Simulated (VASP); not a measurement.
# NaAuF3 (Pm-3m) in VASP: further runs

NaAuF3 is run at these levels: LDA; tasks: single point.

All numbers are computed with VASP 6.6.1; they aren't measurements. Logs are shortened: lines on timing, memory, paths and dates and some standing lists are left out, and cuts for length are marked.

## 1. The cell of the first run

Symmetry: Pm-3m, No. 221, cubic system. The conventional cell has a = 4.339 Å, b = 4.339 Å, c = 4.339 Å, α = 90.00°, β = 90.00°, γ = 90.00°. Na (site symmetry m-3m) has 12 F at 3.07 Å and 8 Au at 3.76 Å within 4.0 Å. Au (site symmetry m-3m) has 6 F at 2.17 Å within 2.9 Å. Within 2.9 Å of F (site symmetry 4/mmm) lie 2 Au at 2.17 Å.

## 2. Single point, LDA

Input file INCAR:

```
  PREC = Accurate
  ENCUT = 600
  EDIFF = 1E-6
  ISMEAR = -1
  SIGMA = 0.05
  LREAL = False
  LASPH = True
  NELM = 120
  ALGO = Normal
  ISIF = 2
  LWAVE = False
  LCHARG = False
  GGA = CA
  NBANDS = 28
  GGA_COMPAT = False
```

Input file KPOINTS:

```
regular mesh
0
Gamma
  4 4 4
```

Input file POSCAR:

```
NaAuF3
1.0
    4.3390602250      0.0000000000      0.0000000000
    0.0000000000      4.3390602250      0.0000000000
    0.0000000000      0.0000000000      4.3390602250
Na Au F
1 1 3
Direct
    0.0000000000      0.0000000000      0.0000000000
    0.5000000000      0.5000000000      0.5000000000
    0.5000000000      0.5000000000      0.0000000000
    0.0000000000      0.5000000000      0.5000000000
    0.5000000000      0.0000000000      0.5000000000
```

Potentials or basis: VASP PAW LDA potentials, release 64 (Na_pv, Au, F).

The run is started by

```bash
cat potpaw_LDA.64/Na_pv/POTCAR potpaw_LDA.64/Au/POTCAR potpaw_LDA.64/F/POTCAR > POTCAR
mpirun -np 1 vasp_std > vasp.out
```

OUTCAR:

```text
PREC = Accurate
   ENCUT = 600
   EDIFF = 1E-6
   ISMEAR = -1
   LREAL = False
   LASPH = True
   NELM = 120
   ISIF = 2
   GGA = CA

 ion  position               nearest neighbor table
   1  0.000  0.000  0.000-
   2  0.500  0.500  0.500-   3 2.17   4 2.17   5 2.17   3 2.17   5 2.17   4 2.17
   3  0.500  0.500  0.000-   2 2.17   2 2.17
   4  0.000  0.500  0.500-   2 2.17   2 2.17
   5  0.500  0.000  0.500-   2 2.17   2 2.17

  LATTYP: Found a simple cubic cell.
 ALAT       =     4.3390602250

  Lattice vectors:

 A1 = (   4.3390602250,   0.0000000000,   0.0000000000)
 A2 = (   0.0000000000,   4.3390602250,   0.0000000000)
 A3 = (   0.0000000000,   0.0000000000,   4.3390602250)

Analysis of symmetry for initial positions (statically):
=====================================================================
 Subroutine PRICEL returns:
 Original cell was already a primitive cell.

 Routine SETGRP: Setting up the symmetry group for a
 simple cubic supercell.

 Subroutine GETGRP returns: Found 48 space group operations
 (whereof 48 operations were pure point group operations)
 out of a pool of 48 trial point group operations.

The static configuration has the point symmetry O_h .

Analysis of symmetry for dynamics (positions and initial velocities):
=====================================================================
 Subroutine PRICEL returns:
 Original cell was already a primitive cell.

 Routine SETGRP: Setting up the symmetry group for a
 simple cubic supercell.

 Subroutine GETGRP returns: Found 48 space group operations
 (whereof 48 operations were pure point group operations)
 out of a pool of 48 trial point group operations.

The dynamic configuration has the point symmetry O_h .

 Subroutine INISYM returns: Found 48 space group operations
 (whereof 48 operations are pure point group operations),
 and found     1 'primitive' translations

----------------------------------------------------------------------------------------

                                     Primitive cell

  volume of cell :      81.6934

  direct lattice vectors                    reciprocal lattice vectors
     4.339060225  0.000000000  0.000000000     0.230464651  0.000000000  0.000000000
     0.000000000  4.339060225  0.000000000     0.000000000  0.230464651  0.000000000
     0.000000000  0.000000000  4.339060225     0.000000000  0.000000000  0.230464651

  length of vectors
     4.339060225  4.339060225  4.339060225     0.230464651  0.230464651  0.230464651

  position of ions in fractional coordinates (direct lattice)
     0.000000000  0.000000000  0.000000000
     0.500000000  0.500000000  0.500000000
     0.500000000  0.500000000  0.000000000
     0.000000000  0.500000000  0.500000000
     0.500000000  0.000000000  0.500000000

  ion indices of the primitive-cell ions
   primitive index   ion index
                 1           1
                 2           2
                 3           3
                 4           4
                 5           5

----------------------------------------------------------------------------------------

 KPOINTS: regular mesh

Automatic generation of k-mesh.
 Grid dimensions read from file:
 generate k-points for:    4    4    4

 Generating k-lattice:

  Cartesian coordinates                     Fractional coordinates (reciprocal lattice)
     0.057616163  0.000000000  0.000000000     0.250000000  0.000000000  0.000000000
     0.000000000  0.057616163  0.000000000     0.000000000  0.250000000  0.000000000
     0.000000000  0.000000000  0.057616163     0.000000000  0.000000000  0.250000000

  Length of vectors
     0.057616163  0.057616163  0.057616163

  Shift w.r.t. Gamma in fractional coordinates (k-lattice)
     0.000000000  0.000000000  0.000000000

 Subroutine IBZKPT returns following result:
 ===========================================

 Found     10 irreducible k-points:

 Following reciprocal coordinates:
            Coordinates               Weight
  0.000000  0.000000  0.000000      1.000000
  0.250000  0.000000  0.000000      6.000000
  0.500000  0.000000  0.000000      3.000000
  0.250000  0.250000  0.000000     12.000000
  0.500000  0.250000  0.000000     12.000000
  0.500000  0.500000  0.000000      3.000000
  0.250000  0.250000  0.250000      8.000000
  0.500000  0.250000  0.250000     12.000000
  0.500000  0.500000  0.250000      6.000000
  0.500000  0.500000  0.500000      1.000000
   k-points           NKPTS =     10   k-points in BZ     NKDIM =     10   number of bands    NBANDS=     28
   number of dos      NEDOS =    301   number of ions     NIONS =      5
   total plane-waves  NPLWV =  46656
   dimension x,y,z NGX =    36 NGY =   36 NGZ =   36
   dimension x,y,z NGXF=    72 NGYF=   72 NGZF=   72
   ions per type =               1   1   3
   NGX,Y,Z   is equivalent  to a cutoff of  13.79, 13.79, 13.79 a.u.
   NGXF,Y,Z  is equivalent  to a cutoff of  27.59, 27.59, 27.59 a.u.
 SYSTEM =  unknown system
   PREC   = accura    normal or accurate (medium, high low for compatibility)
   ISTART =      0    job   : 0-new  1-cont  2-samecut
   ICHARG =      2    charge: 1-file 2-atom 10-const
   ISPIN  =      1    spin polarized calculation?
   LNONCOLLINEAR =      F non collinear calculations
   LSORBIT =      F    spin-orbit coupling
   LASPH  =      T    aspherical Exc in radial PAW
   ENCUT  =  600.0 eV  44.10 Ry    6.64 a.u.   8.67  8.67  8.67*2*pi/ulx,y,z
   NELM   =    120;   NELMIN=  2; NELMDL= -5     # of ELM steps
   EDIFF  = 0.1E-05   stopping-criterion for ELM
   LREAL  =      F    real-space projection
   EDIFFG = 0.1E-04   stopping-criterion for IOM
   NSW    =      0    number of steps for IOM
   IBRION =     -1    ionic relax: 0-MD 1-quasi-New 2-CG
   NFREE  =      0    steps in history (QN), initial steepest desc. (CG)
   ISIF   =      2    stress and relaxation
   ISYM   =      2    0-nonsym 1-usesym 2-fastsym
   POTIM  = 0.5000    time-step for ionic-motion
   TEBEG  =    0.0;   TEEND  =   0.0 temperature during run
   PSTRESS=    0.0 pullay stress
   NELECT =      39.0000    total number of electrons
   NUPDOWN=      -1.0000    fix difference up-down
   EMIN   =  10.00;   EMAX   =-10.00  energy-range for DOS
   EFERMI =   0.00;   METHOD = LEGACY
   ISMEAR =    -1;   SIGMA  =   0.05  broadening in eV -4-tet -1-fermi 0-gaus
   EFERMI_NEDOS =   21; number of points for ismear=-14 and -15
   IALGO  =     38    algorithm
   IMIX   =      4    mixing-type and parameters
     AMIX     =   0.40;   BMIX     =  1.00
     AMIX_MAG =   1.60;   BMIX_MAG =  1.00
  volume/ion in A,a.u.               =      16.34       110.26
  Fermi-wavevector in a.u.,A,eV,Ry     =   1.279482  2.417870 22.273730  1.637073
  Thomas-Fermi vector in A             =   2.411964
   LORBIT       =      0    0 simple, 1 ext, 2 COOP (PROOUT), +10 PAW based schemes
   GGA     = CA    functional components
   LHFCALC =     F    Hartree Fock is set to
   AEXX    =    0.0000 exact exchange contribution
   IVDW    =     0    specifies the selected vdW correction
   LEPSILON=     F    determine dielectric tensor
   LRPA    =     F    only Hartree local field effects (RPA)
 non-spin polarized calculation
  energy-cutoff  :      600.00
  volume of cell :       81.69
 maximum number of plane-waves:      2800
 NGX is ok and might be reduce to    36

 number of electron      38.9999971 magnetization

 Free energy of the ion-electron system (eV)
  ---------------------------------------------------
  ext. energy  EPLUGINS =         0.00000000
  ---------------------------------------------------
  free energy    TOTEN  =       -19.74050397 eV

  energy without entropy =      -19.72824673  energy(sigma->0) =      -19.73437535

 E-fermi :   1.4815     XC(G=0):  -9.3446

 val. band max:        1.2813681466   @ k =   0.5000   0.5000   0.2500
 cond. band min:       1.5366807962   @ k =   0.5000   0.2500   0.0000
 fundamental gap:      0.2553126496
 Fermi energy:         1.4814524110

 k-point     1 :       0.0000    0.0000    0.0000
  band No.  band energies     occupation
      1     -22.6752      2.00000
      2     -22.6752      2.00000
      3     -22.6752      2.00000
      4     -21.6179      2.00000
      5     -21.2642      2.00000
      6     -21.2642      2.00000
[... 20 lines left out ...]
     27      10.4947      0.00000
     28      14.9272      0.00000

 k-point     2 :       0.2500    0.0000    0.0000
  band No.  band energies     occupation
      1     -22.6813      2.00000
      2     -22.6751      2.00000
      3     -22.6751      2.00000
      4     -21.5528      2.00000
      5     -21.2627      2.00000
      6     -21.2551      2.00000
[... 20 lines left out ...]
     27      13.0588      0.00000
     28      13.1598      0.00000

 k-point     3 :       0.5000    0.0000    0.0000
  band No.  band energies     occupation
      1     -22.6872      2.00000
      2     -22.6749      2.00000
      3     -22.6749      2.00000
      4     -21.4873      2.00000
      5     -21.2611      2.00000
      6     -21.2450      2.00000
[... 20 lines left out ...]
     27      11.6539      0.00000
     28      11.6539      0.00000

 k-point     4 :       0.2500    0.2500    0.0000
  band No.  band energies     occupation
      1     -22.6811      2.00000
      2     -22.6785      2.00000
      3     -22.6749      2.00000
      4     -21.4902      2.00000
      5     -21.2568      2.00000
      6     -21.2502      2.00000
[... 144 lines left out ...]
     27      12.3092      0.00000
     28      12.6344      0.00000

 k-point     9 :       0.5000    0.5000    0.2500
  band No.  band energies     occupation
      1     -22.6798      2.00000
      2     -22.6798      2.00000
      3     -22.6762      2.00000
      4     -21.3080      2.00000
      5     -21.2361      2.00000
      6     -21.2361      2.00000
[... 20 lines left out ...]
     27      11.1122      0.00000
     28      11.1122      0.00000

 k-point    10 :       0.5000    0.5000    0.5000
  band No.  band energies     occupation
      1     -22.6779      2.00000
      2     -22.6779      2.00000
      3     -22.6779      2.00000
      4     -21.2364      2.00000
      5     -21.2364      2.00000
      6     -21.2364      2.00000
[... 20 lines left out ...]
     27       9.1586      0.00000
     28       9.1586      0.00000

------------------------ aborting loop because EDIFF is reached ----------------------------------------

  FORCE on cell =-STRESS in cart. coord.  units (eV):
  Direction    XX          YY          ZZ          XY          YZ          ZX
  --------------------------------------------------------------------------------------
  -------------------------------------------------------------------------------------
  Total       -0.6981293     -0.6981293     -0.6981293      0.0000000      0.0000000      0.0000000
  in kB      -13.6917651    -13.6917651    -13.6917651      0.0000000      0.0000000      0.0000000
  external PRESSURE =     -13.6917651 kB  Pullay stress =       0.0000000 kB

 VOLUME and BASIS-vectors are now :
 -----------------------------------------------------------------------------
  energy-cutoff  :      600.00
  volume of cell :       81.69
      direct lattice vectors                 reciprocal lattice vectors
     4.339060225  0.000000000  0.000000000     0.230464651  0.000000000  0.000000000
     0.000000000  4.339060225  0.000000000     0.000000000  0.230464651  0.000000000
     0.000000000  0.000000000  4.339060225     0.000000000  0.000000000  0.230464651

 POSITION                                       TOTAL-FORCE (eV/Angst)
 -----------------------------------------------------------------------------------
      0.00000      0.00000      0.00000         0.000000      0.000000      0.000000
      2.16953      2.16953      2.16953         0.000000      0.000000      0.000000
      2.16953      2.16953      0.00000         0.000000      0.000000      0.000000
      0.00000      2.16953      2.16953         0.000000      0.000000      0.000000
      2.16953      0.00000      2.16953         0.000000      0.000000      0.000000
 -----------------------------------------------------------------------------------
    total drift:                                0.000000      0.000000      0.000000

  FREE ENERGIE OF THE ION-ELECTRON SYSTEM (eV)
  ---------------------------------------------------
  free  energy   TOTEN  =       -19.7405039739 eV

  energy  without entropy=      -19.7282467274  energy(sigma->0) =      -19.73437535
```

It took 17 s on 1 thread of Intel Xeon (Emerald Rapids), shared host; peak memory 0.19 GiB.

What came out:

* Free energy: -19.7405 eV
* Pressure: -1.4 GPa
* Band gap on the k mesh: zero (an odd number of electrons rules out a gap without spin polarisation)

Caveat: the k points lie up to 0.36 Å⁻¹ apart, too coarse for converged energies and pressures of a metal; spin-orbit coupling is left out, which moves the levels of the heavy elements; an odd number of electrons without spin polarisation forces a metal; a magnetic or distorted state may lie lower.

[end of part 1 of 2]

The gap in the log of VASP goes by the Fermi energy; the results here count the filled bands.